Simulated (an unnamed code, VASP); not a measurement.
# NaH: VASP beside the unnamed code

```
CELL_PARAMETERS angstrom
0.04795 2.39751 2.39751
2.39751 0.04795 2.39751
2.44546 2.44546 0.00000
ATOMIC_POSITIONS crystal
Na 0.00000 0.00000 0.00000
H 0.50000 0.50000 0.50000
```

Change from the starting cell: shear_xy strain +4.0%.

Alike in both runs: task single point; functional r2SCAN; k mesh 10 × 10 × 10; no spin polarisation.

|  | VASP | unnamed code |
| --- | --- | --- |
| version | VASP 6.6.1 | unnamed code |
| potentials or method | VASP PAW PBE potentials, release 64 (Na_pv, H) | plane waves, PAW |
| plane-wave cutoff (eV) | 520 | 500 |
| occupations | gaussian, width 0.01 eV | fixed |
| valence electrons in the cell | 8 | 10 |

The unnamed code gave:

```
gap on the k mesh at the Fermi level (eV)                     : 4.29
pressure (GPa)                                                : 0.0
traceless stress, the component that is largest in VASP (GPa) : -0.96
```

Problem. What did VASP give for the same quantities?

Solution. gap on the k mesh at the Fermi level (eV): 4.30; pressure (GPa): -0.2; traceless stress, the component that is largest in VASP (GPa): -0.89.

VASP's potentials were made for PBE, not for r2SCAN. VASP's potentials hold 8 valence electrons a cell and the unnamed code's 10, so a difference there can come from the potentials and not from the codes.
